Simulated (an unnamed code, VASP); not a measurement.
**NaCdBr3 in VASP and in the unnamed code**

INCAR

```
SYSTEM = NaCdBr3
ALGO = Normal
EDIFF = 1E-6
ENCUT = 520
GGA = PE
ISIF = 2
ISMEAR = -1
LASPH = .True.
LCHARG = .False.
LREAL = .False.
LWAVE = .False.
NBANDS = 28
NELM = 80
PREC = Accurate
SIGMA = 0.02
```

File KPOINTS:

```
k-points
0
Gamma
  6 6 6
  0 0 0
```

The input POSCAR:

```
NaCdBr3
1.0
    5.4640720555      0.0409805404      0.0000000000
    0.0409805404      5.4640720555      0.0000000000
    0.0000000000      0.0000000000      5.4640720555
Na Cd Br
1 1 3
Direct
    0.0000000000      0.0000000000      0.0000000000
    0.5000000000      0.5000000000      0.5000000000
    0.5000000000      0.5000000000      0.0000000000
    0.5000000000      0.0000000000      0.5000000000
    0.0000000000      0.5000000000      0.5000000000
```

Input for the unnamed code:

```yaml
crystal:
  lattice:
    - [5.4640720555, 0.0409805404, 0.0]
    - [0.0409805404, 5.4640720555, 0.0]
    - [0.0, 0.0, 5.4640720555]
  atoms:
    - { symbol: Na, position: [0.0, 0.0, 0.0] }
    - { symbol: Cd, position: [0.5, 0.5, 0.5] }
    - { symbol: Br, position: [0.5, 0.5, 0.0] }
    - { symbol: Br, position: [0.5, 0.0, 0.5] }
    - { symbol: Br, position: [0.0, 0.5, 0.5] }
kpoints:
  mp_grid: { grid: [6, 6, 6] }
  band_path:
    path: [[0.0, 0.0, 0.0], [0.0, 0.5, 0.0], [0.5, 0.5, 0.0], [0.5, 0.5, 0.5]]
    npoints: 1
hamiltonian:
  xc: pbe
scf:
  occupations: { method: fermi_dirac, width: 0.02 }
  n_extra_bands: 5
output:
  forces: true
  stress: true
  eigenvalues: true
  write_density: true
  write_potential: true
  elf: true
  volumetric_format: npy
```

Change from the starting cell: shear_xy strain +1.5%.

Alike in both runs: task single point; functional PBE; k mesh 6 × 6 × 6; occupations fermi-dirac, width 0.02 eV; no spin polarisation.

|  | VASP | unnamed code |
| --- | --- | --- |
| version | VASP 6.6.1 | unnamed code |
| potentials or method | VASP PAW PBE potentials, release 64 (Na_pv, Cd, Br) | plane waves, PAW |
| plane-wave cutoff (eV) | 520 | 420 |
| valence electrons in the cell | 40 | 50 |

The unnamed code gave:

```
gap on the k mesh at the Fermi level (eV)                     : 0.83
pressure (GPa)                                                : 0.8
traceless stress, the component that is largest in VASP (GPa) : -0.10
```

Task: Estimate VASP's values.

Result: gap on the k mesh at the Fermi level (eV): 0.82; pressure (GPa): 0.9; traceless stress, the component that is largest in VASP (GPa): -0.10.

With one functional, cell and mesh, what is left measures potentials, basis and numerics. VASP's potentials hold 40 valence electrons a cell and the unnamed code's 50, so a difference there can come from the potentials and not from the codes.

How long it took:

|  | VASP | unnamed code |
| --- | --- | --- |
| wall time | not given | 9.5 s |
| run on | 1 core | 2 threads |
| processor | AMD EPYC 7571 | Arm Neoverse V1 |
| launch command | `mpirun -np 1 vasp_std > vasp.out` | `dft run input.yaml --threads 2 --pin off --max-ram 2211MiB --backend cpu --events-out ev --progress --plain --runs-dir out` |

Each time is that of a single run on a shared host, so it is rough. A run may also have computed things that aren't shown. The unnamed code was a development build.
